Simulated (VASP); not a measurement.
Set up this calculation in VASP 6.6.1, as the native input.

- Task: single point
- Functional: PBEsol
- Potentials or basis: VASP PAW PBE potentials, release 64 (Nb_sv, As)
- Cutoff: 520 eV
- k mesh: 11 × 11 × 11
- Occupations: fermi-dirac, width 0.05 eV
- Spin: no spin polarisation
- Dipole correction: no
- Further INCAR settings: ALGO = Normal; EDIFF = 1e-06; NBANDS = 26

The structure of NbAs lies in POSCAR:

```
NbAs
1.0
   -1.7372798033      1.7372798033      5.8786766238
    1.7372798033     -1.7372798033      5.8786766238
    1.7372798033      1.7372798033     -5.8786766238
Nb As
2 2
Direct
    0.5000000000      0.0000000000      0.5000000000
    0.7500000000      0.7500000000      0.0000000000
    0.9160000000      0.4160000000      0.5000000000
    0.1660000000      0.1660000000      0.0000000000
```

The input as run:

INCAR

```
PREC = Accurate
ENCUT = 520
EDIFF = 1E-6
ISMEAR = -1
SIGMA = 0.05
LREAL = F
LASPH = T
NELM = 60
ALGO = Normal
ISIF = 2
LWAVE = F
LCHARG = F
GGA = PS
NBANDS = 26
```

KPOINTS

```
Automatic mesh
0
Gamma
  11 11 11
```

Potentials or basis: VASP PAW PBE potentials, release 64 (Nb_sv, As).

Launch:

```bash
$ cat potpaw_PBE.64/Nb_sv/POTCAR potpaw_PBE.64/As/POTCAR > POTCAR
$ mpirun -np 1 vasp_std > vasp.out
```

It gave:

| Item | Value |
| --- | --- |
| Pressure | -5.4 GPa |
| Largest force | 0.265 eV/Å |
| Band gap on the k mesh | 0.02 eV (least direct gap 0.06 eV) |

Caveat: the cell stands under tension; the smearing spreads over this small gap; the PAW data sets were made with another functional, which shifts forces and pressure a little.

Wall time 3.2 min on 1 thread of Intel(R) Xeon(R) 6975P-C (Granite Rapids), with other jobs on the host, peak memory 0.45 GiB.
